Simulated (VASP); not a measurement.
# WS2 in VASP: single point with PBEsol+D4

Aim: the single point of WS2 with PBEsol+D4.

All numbers are computed with VASP 6.6.1; they aren't measurements. Logs are shortened: lines on timing, memory, paths and dates and some standing lists are left out, and cuts for length are marked.

### Step 1. The cell of the first run

The cell holds a slab with vacuum, 3 atoms: a = 3.131 Å, b = 3.131 Å, c = 25.103 Å, α = 90.00°, β = 90.00°, γ = 120.00°.

### Step 2. Single point, PBEsol+D4

The input, INCAR:

```
SYSTEM = WS2
PREC     = Accurate       ! precision mode
ENCUT    = 400            ! plane-wave cutoff, eV
EDIFF    = 1E-6           ! SCF threshold, eV
ISMEAR   = 0              ! smearing method
SIGMA    = 0.04           ! smearing width, eV
LREAL    = .False.        ! projectors in reciprocal space
LASPH    = .True.         ! aspherical terms in the spheres
NELM     = 120            ! most SCF steps
ALGO     = Normal         ! electronic algorithm
ISIF     = 2              ! what is computed and relaxed
LWAVE    = .False.        ! write WAVECAR
LCHARG   = .False.        ! write CHGCAR
LDIPOL   = .True.       
IDIPOL   = 3            
DIPOL    = 0.5 0.5 0.651
GGA      = PS             ! functional
IVDW     = 13             ! dispersion correction
NBANDS   = 20             ! bands
GGA_COMPAT= .False.      
NELMDL   = -8
```

The input, KPOINTS:

```
Automatic mesh
0
Gamma
  12 12 1
  0 0 0
```

The input, POSCAR:

```
WS2
1.0
    3.1307380294      0.0000000000      0.0000000000
   -1.5653690147      2.7112986660      0.0000000000
    0.0000000000      0.0000000000     25.1026816510
S W
2 1
Direct
    0.3333333333      0.6666666667      0.5873672274
    0.3333333333      0.6666666667      0.7137364504
    1.0000000000      0.0000000000      0.6512576154
```

Potentials or basis: VASP PAW PBE potentials, release 64 (S, W_sv).

On the command line:

```
> cat potpaw_PBE.64/S/POTCAR potpaw_PBE.64/W_sv/POTCAR > POTCAR
> mpirun -np 1 vasp_std > vasp.out
```

OUTCAR:

```text
SYSTEM = WS2
   PREC = Accurate
   ENCUT = 400
   EDIFF = 1E-6
   ISMEAR = 0
   LREAL = .False.
   LASPH = .True.
   NELM = 120
   ISIF = 2
   GGA = PS
   IVDW = 13
   NELMDL = -8

 ion  position               nearest neighbor table
   1  0.333  0.667  0.587-   3 2.42   3 2.42   3 2.42
   2  0.333  0.667  0.714-   3 2.39   3 2.39   3 2.39
   3  0.000  0.000  0.651-   2 2.39   2 2.39   2 2.39   1 2.42   1 2.42   1 2.42

  LATTYP: Found a hexagonal cell.
 ALAT       =     3.1307380294
 C/A-ratio  =     8.0181354733

  Lattice vectors:

 A1 = (   3.1307380294,   0.0000000000,   0.0000000000)
 A2 = (  -1.5653690147,   2.7112986660,   0.0000000000)
 A3 = (   0.0000000000,   0.0000000000,  25.1026816510)

Analysis of symmetry for initial positions (statically):
=====================================================================
 Subroutine PRICEL returns:
 Original cell was already a primitive cell.

 Routine SETGRP: Setting up the symmetry group for a
 hexagonal supercell.

 Subroutine GETGRP returns: Found  6 space group operations
 (whereof  6 operations were pure point group operations)
 out of a pool of 24 trial point group operations.

The static configuration has the point symmetry C_3v.

Analysis of symmetry for dynamics (positions and initial velocities):
=====================================================================
 Subroutine PRICEL returns:
 Original cell was already a primitive cell.

 Routine SETGRP: Setting up the symmetry group for a
 hexagonal supercell.

 Subroutine GETGRP returns: Found  6 space group operations
 (whereof  6 operations were pure point group operations)
 out of a pool of 24 trial point group operations.

The dynamic configuration has the point symmetry C_3v.

 Subroutine INISYM returns: Found  6 space group operations
 (whereof  6 operations are pure point group operations),
 and found     1 'primitive' translations

----------------------------------------------------------------------------------------

                                     Primitive cell

  volume of cell :     213.0807

  direct lattice vectors                    reciprocal lattice vectors
     3.130738029  0.000000000  0.000000000     0.319413503  0.184413472  0.000000000
    -1.565369015  2.711298666  0.000000000     0.000000000  0.368826944  0.000000000
     0.000000000  0.000000000 25.102681651     0.000000000  0.000000000  0.039836381

  length of vectors
     3.130738029  3.130738029 25.102681651     0.368826944  0.368826944  0.039836381

  position of ions in fractional coordinates (direct lattice)
     0.333333333  0.666666667  0.587367227
     0.333333333  0.666666667  0.713736450
     0.000000000  0.000000000  0.651257615

  ion indices of the primitive-cell ions
   primitive index   ion index
                 1           1
                 2           2
                 3           3

----------------------------------------------------------------------------------------

 KPOINTS: Automatic mesh

Automatic generation of k-mesh.
 Grid dimensions read from file:
 generate k-points for:   12   12    1

 Generating k-lattice:

  Cartesian coordinates                     Fractional coordinates (reciprocal lattice)
     0.026617792  0.015367789  0.000000000     0.083333333 -0.000000000  0.000000000
     0.000000000  0.030735579  0.000000000     0.000000000  0.083333333  0.000000000
     0.000000000  0.000000000  0.039836381     0.000000000  0.000000000  1.000000000

  Length of vectors
     0.030735579  0.030735579  0.039836381

  Shift w.r.t. Gamma in fractional coordinates (k-lattice)
     0.000000000  0.000000000  0.000000000

 Subroutine IBZKPT returns following result:
 ===========================================

 Found     19 irreducible k-points:

 Following reciprocal coordinates:
            Coordinates               Weight
  0.000000  0.000000  0.000000      1.000000
  0.083333  0.000000  0.000000      6.000000
  0.166667  0.000000  0.000000      6.000000
  0.250000  0.000000  0.000000      6.000000
  0.333333  0.000000  0.000000      6.000000
  0.416667  0.000000  0.000000      6.000000
[... 11 lines left out ...]
  0.333333  0.250000  0.000000     12.000000
  0.333333  0.333333  0.000000      2.000000
   k-points           NKPTS =     19   k-points in BZ     NKDIM =     19   number of bands    NBANDS=     20
   number of dos      NEDOS =    301   number of ions     NIONS =      3
   total plane-waves  NPLWV =  67200
   dimension x,y,z NGX =    20 NGY =   20 NGZ =  168
   dimension x,y,z NGXF=    40 NGYF=   40 NGZF=  336
   ions per type =               2   1
   NGX,Y,Z   is equivalent  to a cutoff of  10.62, 10.62, 11.13 a.u.
   NGXF,Y,Z  is equivalent  to a cutoff of  21.24, 21.24, 22.25 a.u.
 SYSTEM =  WS2
   PREC   = accura    normal or accurate (medium, high low for compatibility)
   ISTART =      0    job   : 0-new  1-cont  2-samecut
   ICHARG =      2    charge: 1-file 2-atom 10-const
   ISPIN  =      1    spin polarized calculation?
   LNONCOLLINEAR =      F non collinear calculations
   LSORBIT =      F    spin-orbit coupling
   LASPH  =      T    aspherical Exc in radial PAW
   ENCUT  =  400.0 eV  29.40 Ry    5.42 a.u.   5.11  5.11 40.94*2*pi/ulx,y,z
   NELM   =    120;   NELMIN=  2; NELMDL= -8     # of ELM steps
   EDIFF  = 0.1E-05   stopping-criterion for ELM
   LREAL  =      F    real-space projection
   EDIFFG = 0.1E-04   stopping-criterion for IOM
   NSW    =      0    number of steps for IOM
   IBRION =     -1    ionic relax: 0-MD 1-quasi-New 2-CG
   NFREE  =      0    steps in history (QN), initial steepest desc. (CG)
   ISIF   =      2    stress and relaxation
   ISYM   =      2    0-nonsym 1-usesym 2-fastsym
   POTIM  = 0.5000    time-step for ionic-motion
   TEBEG  =    0.0;   TEEND  =   0.0 temperature during run
   PSTRESS=    0.0 pullay stress
   NELECT =      26.0000    total number of electrons
   NUPDOWN=      -1.0000    fix difference up-down
   EMIN   =  10.00;   EMAX   =-10.00  energy-range for DOS
   EFERMI =   0.00;   METHOD = LEGACY
   ISMEAR =     0;   SIGMA  =   0.04  broadening in eV -4-tet -1-fermi 0-gaus
   EFERMI_NEDOS =   21; number of points for ismear=-14 and -15
   IALGO  =     38    algorithm
   IMIX   =      4    mixing-type and parameters
     AMIX     =   0.40;   BMIX     =  1.00
     AMIX_MAG =   1.60;   BMIX_MAG =  1.00
  volume/ion in A,a.u.               =      71.03       479.31
  Fermi-wavevector in a.u.,A,eV,Ry     =   0.811991  1.534440  8.970721  0.659329
  Thomas-Fermi vector in A             =   1.921452
   LORBIT       =      0    0 simple, 1 ext, 2 COOP (PROOUT), +10 PAW based schemes
   GGA     = PS    functional components
   LHFCALC =     F    Hartree Fock is set to
   AEXX    =    0.0000 exact exchange contribution
   IVDW    =    13    specifies the selected vdW correction
   LEPSILON=     F    determine dielectric tensor
   LRPA    =     F    only Hartree local field effects (RPA)
 non-spin polarized calculation
 Gauss-broadening in eV      SIGMA  =   0.04
  energy-cutoff  :      400.00
  volume of cell :      213.08
 maximum number of plane-waves:      3902
   NGX = 11   NGY = 11   NGZ = 81

 dipolmoment           0.000000      0.000000     -0.000924 electrons x Angstroem

 number of electron      26.0000005 magnetization

 dipolmoment           0.000000      0.000000      0.000882 electrons x Angstroem

 Free energy of the ion-electron system (eV)
  ---------------------------------------------------
  ext. energy  EPLUGINS =         0.00000000
  ---------------------------------------------------
  free energy    TOTEN  =       -25.23664349 eV

  energy without entropy =      -25.23664349  energy(sigma->0) =      -25.23664349

 E-fermi :  -2.1353     XC(G=0):  -3.1450

 val. band max:       -2.5625602218   @ k =   0.3333   0.3333   0.0000
 cond. band min:      -0.6277171347   @ k =   0.1667   0.1667   0.0000
 fundamental gap:      1.9348430870
 Fermi energy:        -2.1352633354

 k-point     1 :       0.0000    0.0000    0.0000
  band No.  band energies     occupation
      1     -76.4773      2.00000
      2     -40.7602      2.00000
      3     -40.5440      2.00000
      4     -40.5440      2.00000
      5     -17.4586      2.00000
      6     -15.8253      2.00000
[... 12 lines left out ...]
     19       2.8112      0.00000
     20       3.1094      0.00000

 k-point     2 :       0.0833    0.0000    0.0000
  band No.  band energies     occupation
      1     -76.4758      2.00000
      2     -40.7553      2.00000
      3     -40.5713      2.00000
      4     -40.5504      2.00000
      5     -17.3360      2.00000
      6     -15.7775      2.00000
[... 12 lines left out ...]
     19       2.9551      0.00000
     20       3.3732      0.00000

 k-point     3 :       0.1667    0.0000    0.0000
  band No.  band energies     occupation
      1     -76.4719      2.00000
      2     -40.7418      2.00000
      3     -40.6451      2.00000
      4     -40.5675      2.00000
      5     -16.9863      2.00000
      6     -15.6416      2.00000
[... 12 lines left out ...]
     19       3.3717      0.00000
     20       3.8423      0.00000

 k-point     4 :       0.2500    0.0000    0.0000
  band No.  band energies     occupation
      1     -76.4666      2.00000
      2     -40.7446      2.00000
      3     -40.7234      2.00000
      4     -40.5909      2.00000
      5     -16.4640      2.00000
      6     -15.4405      2.00000
[... 314 lines left out ...]
 k-point    18 :       0.3333    0.2500    0.0000
  band No.  band energies     occupation
      1     -76.4540      2.00000
      2     -40.8705      2.00000
      3     -40.7526      2.00000
      4     -40.6796      2.00000
      5     -14.9138      2.00000
      6     -14.7987      2.00000
[... 12 lines left out ...]
     19       5.2604      0.00000
     20       6.6102      0.00000

 k-point    19 :       0.3333    0.3333    0.0000
  band No.  band energies     occupation
      1     -76.4533      2.00000
      2     -40.8383      2.00000
      3     -40.8013      2.00000
      4     -40.6772      2.00000
      5     -14.8269      2.00000
      6     -14.7313      2.00000
[... 12 lines left out ...]
     19       4.6752      0.00000
     20       6.7919      0.00000

------------------------ aborting loop because EDIFF is reached ----------------------------------------

 vacuum level on the upper side and lower side of the slab       (xc-potential included)         0.001        -0.018

  DFT-D4 for vdW energy calculation

  Edisp (eV):   -0.52383

  FORCE on cell =-STRESS in cart. coord.  units (eV):
  Direction    XX          YY          ZZ          XY          YZ          ZX
  --------------------------------------------------------------------------------------
  -------------------------------------------------------------------------------------
  Total      -0.31885    -0.31885    -0.96110     0.00000     0.00000     0.00000
  in kB      -2.39747    -2.39747    -7.22663     0.00000     0.00000     0.00000
  external pressure =       -4.01 kB  Pullay stress =        0.00 kB

 VOLUME and BASIS-vectors are now :
 -----------------------------------------------------------------------------
  energy-cutoff  :      400.00
  volume of cell :      213.08
      direct lattice vectors                 reciprocal lattice vectors
     3.130738029  0.000000000  0.000000000     0.319413503  0.184413472  0.000000000
    -1.565369015  2.711298666  0.000000000     0.000000000  0.368826944  0.000000000
     0.000000000  0.000000000 25.102681651     0.000000000  0.000000000  0.039836381

 POSITION                                       TOTAL-FORCE (eV/Angst)
 -----------------------------------------------------------------------------------
     -0.00000      1.80753     14.74449         0.000000      0.000000      0.585209
     -0.00000      1.80753     17.91670         0.000000     -0.000000     -0.002415
      0.00000      0.00000     16.34831        -0.000000     -0.000000     -0.582794
 -----------------------------------------------------------------------------------
    total drift:                               -0.000001      0.000000     -0.000531

  FREE ENERGIE OF THE ION-ELECTRON SYSTEM (eV)
  ---------------------------------------------------
  free  energy   TOTEN  =       -25.7604732695 eV

  energy  without entropy=      -25.7604732695  energy(sigma->0) =      -25.76047327

 vacuum level on the upper side and lower side of the slab         3.102         3.082
```

Run time: 2.4 min. Hardware: 1 thread of Intel Xeon (Emerald Rapids), shared host; peak memory 0.25 GiB.

What came out:

| Property | Result |
| --- | --- |
| Free energy | -25.7605 eV |
| Largest force | 0.585 eV/Å |
| Band gap on the k mesh | 1.93 eV (least direct gap 2.05 eV) |
| Dispersion energy per atom | -0.175 eV |

Forces in eV/Å, atoms in the order of the input:
```
S    0.000  0.000  0.585
S    0.000  0.000 -0.002
W    0.000  0.000 -0.583
```

Caveat: the PAW data sets were made with another functional, which shifts forces and pressure a little; spin-orbit coupling is left out, which moves the levels of the heavy elements.
